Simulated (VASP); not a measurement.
# Pt12S in VASP: relaxation of the atoms with PBE

Aim: the relaxation of the atoms of Pt12S with PBE.

Program: VASP 6.6.1. These are calculated values, not measurements. Logs are shortened: lines on timing, memory, paths and dates and some standing lists are left out, and cuts for length are marked.

**1. The cell of the first run**

The cell holds a slab with vacuum, 13 atoms: a = 5.614 Å, b = 5.614 Å, c = 19.351 Å, α = 90.00°, β = 90.00°, γ = 90.00°.

**2. Relaxation of the atoms, PBE**

INCAR reads:

```
SYSTEM = Pt12S
ALGO = Normal
DIPOL = 0.5 0.5 0.321
EDIFF = 1E-6
EDIFFG = -0.025
ENCUT = 520
GGA = PE
IBRION = 2
IDIPOL = 3
ISIF = 2
ISMEAR = 0
KPAR = 4
LASPH = .True.
LCHARG = .False.
LDIPOL = .True.
LREAL = .False.
LWAVE = .False.
NELM = 100
NSW = 36
PREC = Accurate
SIGMA = 0.1
```

KPOINTS reads:

```
k-points
0
Gamma
  5 5 1
  0 0 0
```

POSCAR reads:

```
Pt12S
1.0
    5.6143281323      0.0000000000      0.0000000000
    0.0000000000      5.6143281323      0.0000000000
    0.0000000000      0.0000000000     19.3513792169
Pt S
12 1
Selective dynamics
Direct
    0.2500000000      0.2500000000      0.2067036130  F F F
    0.2500000000      0.7500000000      0.2067036130  F F F
    0.7500000000      0.2500000000      0.2067036130  F F F
    0.7500000000      0.7500000000      0.2067036130  F F F
    0.0000000000      0.0000000000      0.3062504943  F F F
    0.0000000000      0.5000000000      0.3062504943  F F F
    0.5000000000      0.0000000000      0.3062504943  F F F
    0.5000000000      0.5000000000      0.3062504943  F F F
    0.2500000000      0.2500000000      0.4057271127  F F F
    0.2500000000      0.7500000000      0.4057271127  F F F
    0.7500000000      0.2500000000      0.4057271127  F F F
    0.7500000000      0.7500000000      0.4057271127  F F F
    0.3333333333      0.5000000000      0.4927074542  F F T
```

Potentials or basis: VASP PAW PBE potentials, release 64 (Pt, S).

The run is started by

```bash
> cat potpaw_PBE.64/Pt/POTCAR potpaw_PBE.64/S/POTCAR > POTCAR
> mpirun -np 4 vasp_std > vasp.out
```

OUTCAR:

```text
SYSTEM = Pt12S
   EDIFF = 1E-6
   EDIFFG = -0.025
   ENCUT = 520
   GGA = PE
   IBRION = 2
   ISIF = 2
   ISMEAR = 0
   LASPH = .True.
   LREAL = .False.
   NELM = 100
   NSW = 36
   PREC = Accurate

 ion  position               nearest neighbor table
   1  0.250  0.250  0.207-   5 2.77   6 2.77   7 2.77   8 2.77   2 2.81   3 2.81   2 2.81   3 2.81

   2  0.250  0.750  0.207-   5 2.77   6 2.77   7 2.77   8 2.77   1 2.81   4 2.81   1 2.81   4 2.81

   3  0.750  0.250  0.207-   5 2.77   6 2.77   7 2.77   8 2.77   1 2.81   4 2.81   4 2.81   1 2.81
[... 4 lines left out ...]
                             6 2.81   7 2.81   6 2.81   7 2.81
   6  0.000  0.500  0.306-   9 2.77  10 2.77  11 2.77  12 2.77   1 2.77   2 2.77   3 2.77   4 2.77
                             5 2.81   8 2.81   5 2.81   8 2.81
   7  0.500  0.000  0.306-   9 2.77  10 2.77  11 2.77  12 2.77   1 2.77   2 2.77   3 2.77   4 2.77
                             5 2.81   8 2.81   8 2.81   5 2.81
   8  0.500  0.500  0.306-   9 2.77  10 2.77  11 2.77  12 2.77   1 2.77   2 2.77   3 2.77   4 2.77
                             6 2.81   7 2.81   7 2.81   6 2.81
   9  0.250  0.250  0.406-  13 2.24   6 2.77   7 2.77   8 2.77   5 2.77  11 2.81  10 2.81  10 2.81
                            11 2.81
  10  0.250  0.750  0.406-  13 2.24   6 2.77   7 2.77   8 2.77   5 2.77  12 2.81   9 2.81   9 2.81
                            12 2.81
  11  0.750  0.250  0.406-   5 2.77   6 2.77   7 2.77   8 2.77   9 2.81  12 2.81  12 2.81   9 2.81

  12  0.750  0.750  0.406-   5 2.77   6 2.77   7 2.77   8 2.77  10 2.81  11 2.81  11 2.81  10 2.81

  13  0.333  0.500  0.493-   9 2.24  10 2.24

  LATTYP: Found a simple tetragonal cell.
 ALAT       =     5.6143281323
 C/A-ratio  =     3.4467845058

  Lattice vectors:

 A1 = (   5.6143281323,   0.0000000000,   0.0000000000)
 A2 = (   0.0000000000,   5.6143281323,   0.0000000000)
 A3 = (   0.0000000000,   0.0000000000,  19.3513792169)

Analysis of symmetry for initial positions (statically):
=====================================================================
 Subroutine PRICEL returns:
 Original cell was already a primitive cell.

 Routine SETGRP: Setting up the symmetry group for a
 simple tetragonal supercell.

 Subroutine GETGRP returns: Found  2 space group operations
 (whereof  2 operations were pure point group operations)
 out of a pool of 16 trial point group operations.

The static configuration has the point symmetry C_1h.

Analysis of symmetry for dynamics (positions and initial velocities):
=====================================================================
 Subroutine PRICEL returns:
 Original cell was already a primitive cell.

[... 145 lines left out ...]
   IMIX   =      4    mixing-type and parameters
     AMIX     =   0.40;   BMIX     =  1.00
     AMIX_MAG =   1.60;   BMIX_MAG =  1.00
  volume/ion in A,a.u.               =      46.92       316.64
  Fermi-wavevector in a.u.,A,eV,Ry     =   0.967749  1.828780 12.742362  0.936537
  Thomas-Fermi vector in A             =   2.097660
   LORBIT       =      0    0 simple, 1 ext, 2 COOP (PROOUT), +10 PAW based schemes
   GGA     = PE    functional components
   LHFCALC =     F    Hartree Fock is set to
   AEXX    =    0.0000 exact exchange contribution
   IVDW    =     0    specifies the selected vdW correction
   LEPSILON=     F    determine dielectric tensor
   LRPA    =     F    only Hartree local field effects (RPA)
 conjugate gradient relaxation of ions
 non-spin polarized calculation
 Gauss-broadening in eV      SIGMA  =   0.10
  energy-cutoff  :      520.00
  volume of cell :      609.97
 maximum number of plane-waves:     16469
 NGX is ok and might be reduce to    42

 dipolmoment           0.000000      0.000000      0.114737 electrons x Angstroem

--------------------------------------- Ionic step        1  -------------------------------------------

 number of electron     126.0000010 magnetization

 Free energy of the ion-electron system (eV)
  ---------------------------------------------------
  ext. energy  EPLUGINS =         0.00000000
  ---------------------------------------------------
  free energy    TOTEN  =       -71.51413174 eV

  energy without entropy =      -71.37533526  energy(sigma->0) =      -71.44473350

------------------------ aborting loop because EDIFF is reached ----------------------------------------

  FORCE on cell =-STRESS in cart. coord.  units (eV):
  Direction    XX          YY          ZZ          XY          YZ          ZX
  --------------------------------------------------------------------------------------
  -------------------------------------------------------------------------------------
  Total       -9.6689168     -9.1048669      2.3998368      0.0000000      0.0000000      0.6777380
  in kB      -25.3969111    -23.9153465      6.3035440      0.0000000      0.0000000      1.7801840
  external PRESSURE =     -14.3362379 kB  Pullay stress =       0.0000000 kB
[... 81 lines left out ...]
--------------------------------------- Ionic step        3  -------------------------------------------

 number of electron     126.0000011 magnetization

 dipolmoment           0.000000      0.000000     -0.057316 electrons x Angstroem

 Free energy of the ion-electron system (eV)
  ---------------------------------------------------
  ext. energy  EPLUGINS =         0.00000000
  ---------------------------------------------------
  free energy    TOTEN  =       -71.51834683 eV

  energy without entropy =      -71.38094134  energy(sigma->0) =      -71.44964409

 E-fermi :  -0.2185     XC(G=0):  -5.2852

 val. band max:       -0.2198342094   @ k =   0.0000   0.4000   0.0000
 cond. band min:      -0.2048508502   @ k =   0.4000   0.2000   0.0000
 fundamental gap:      0.0149833592
 Fermi energy:        -0.2185320073

 k-point     1 :       0.0000    0.0000    0.0000
  band No.  band energies     occupation
      1     -13.8039      2.00000
      2      -9.0669      2.00000
      3      -6.8556      2.00000
      4      -6.8047      2.00000
      5      -6.7571      2.00000
      6      -6.7064      2.00000
[... 691 lines left out ...]
     74       3.6533      0.00000
     75       4.0494      0.00000

------------------------ aborting loop because EDIFF is reached ----------------------------------------

 vacuum level on the upper side and lower side of the slab       (xc-potential included)        -0.166         0.153

  FORCE on cell =-STRESS in cart. coord.  units (eV):
  Direction    XX          YY          ZZ          XY          YZ          ZX
  --------------------------------------------------------------------------------------
  -------------------------------------------------------------------------------------
  Total       -9.5342219     -8.5815694      3.0682922      0.0000000      0.0000000      0.8462328
  in kB      -25.0431139    -22.5408244      8.0593457      0.0000000      0.0000000      2.2227619
  external PRESSURE =     -13.1748642 kB  Pullay stress =       0.0000000 kB
[... 28 lines left out ...]
  FREE ENERGIE OF THE ION-ELECTRON SYSTEM (eV)
  ---------------------------------------------------
  free  energy   TOTEN  =       -71.5183468284 eV

  energy  without entropy=      -71.3809413426  energy(sigma->0) =      -71.44964409

 reached required accuracy - stopping structural energy minimisation

 vacuum level on the upper side and lower side of the slab         5.090         5.419
```

OSZICAR:

```text
N       E                     dE             d eps       ncg     rms          rms(c)
DAV:   1     0.874301524136E+03    0.87430E+03   -0.53582E+04  1350   0.141E+03
DAV:   2    -0.146018998157E+00   -0.87445E+03   -0.81402E+03  1652   0.276E+02
DAV:   3    -0.728349286135E+02   -0.72689E+02   -0.66143E+02  1644   0.734E+01
[... 48 lines left out ...]
DAV:   5    -0.715184021521E+02    0.15963E-03   -0.48315E-04  1580   0.134E-01    0.944E-02
DAV:   6    -0.715183687378E+02    0.33414E-04   -0.16298E-04  1590   0.691E-02    0.503E-02
DAV:   7    -0.715183477182E+02    0.21020E-04   -0.67995E-05  1528   0.504E-02    0.133E-02
DAV:   8    -0.715183469006E+02    0.81753E-06   -0.10790E-05  1529   0.151E-02    0.831E-03
DAV:   9    -0.715183468284E+02    0.72272E-07   -0.26139E-06   839   0.790E-03
   3 F= -.71518347E+02 E0= -.71449644E+02  d E =-.421509E-02
```

CONTCAR:

```text
Pt12S
   1.00000000000000
     5.6143281322999998    0.0000000000000000    0.0000000000000000
     0.0000000000000000    5.6143281322999998    0.0000000000000000
     0.0000000000000000    0.0000000000000000   19.3513792168999998
  Pt              S
    12     1
Selective dynamics
Direct
[... 16 lines left out ...]
  0.00000000E+00  0.00000000E+00  0.00000000E+00
  0.00000000E+00  0.00000000E+00  0.00000000E+00
  0.00000000E+00  0.00000000E+00  0.00000000E+00
  0.00000000E+00  0.00000000E+00  0.00000000E+00
  0.00000000E+00  0.00000000E+00  0.00000000E+00
  0.00000000E+00  0.00000000E+00  0.00000000E+00
  0.00000000E+00  0.00000000E+00  0.00000000E+00
  0.00000000E+00  0.00000000E+00  0.00000000E+00
  0.00000000E+00  0.00000000E+00  0.00000000E+00
  0.00000000E+00  0.00000000E+00  0.00000000E+00
  0.00000000E+00  0.00000000E+00  0.00000000E+00
```

Run time: 8 min. Hardware: 4 MPI ranks of Intel Xeon 6975P-C (Granite Rapids), shared host; peak memory 0.76 GiB.

What came out:

* Free energy: -71.5183 eV
* Energy gained by relaxing: 0.3 meV/atom
* Ionic steps: 3
* Band gap on the k mesh: zero (bands 63 and 64 overlap by 0.35 eV)

Step by step:
```tsv
step	energy change (eV)	largest force on free atoms (eV/Å)	pressure (GPa)
1	0.0000	0.3378	-1.43
2	-0.0037	0.1152	-1.36
3	-0.0042	0.0073	-1.32
```

Final structure:
```
CELL_PARAMETERS angstrom
5.61433 0.00000 0.00000
0.00000 5.61433 0.00000
0.00000 0.00000 19.35138
ATOMIC_POSITIONS crystal
Pt 0.25000 0.25000 0.20670
Pt 0.25000 0.75000 0.20670
Pt 0.75000 0.25000 0.20670
Pt 0.75000 0.75000 0.20670
Pt 0.00000 0.00000 0.30625
Pt 0.00000 0.50000 0.30625
Pt 0.50000 0.00000 0.30625
Pt 0.50000 0.50000 0.30625
Pt 0.25000 0.25000 0.40573
Pt 0.25000 0.75000 0.40573
Pt 0.75000 0.25000 0.40573
Pt 0.75000 0.75000 0.40573
S 0.33333 0.50000 0.49147
```

Caveat: spin-orbit coupling is left out, which moves the levels of the heavy elements.
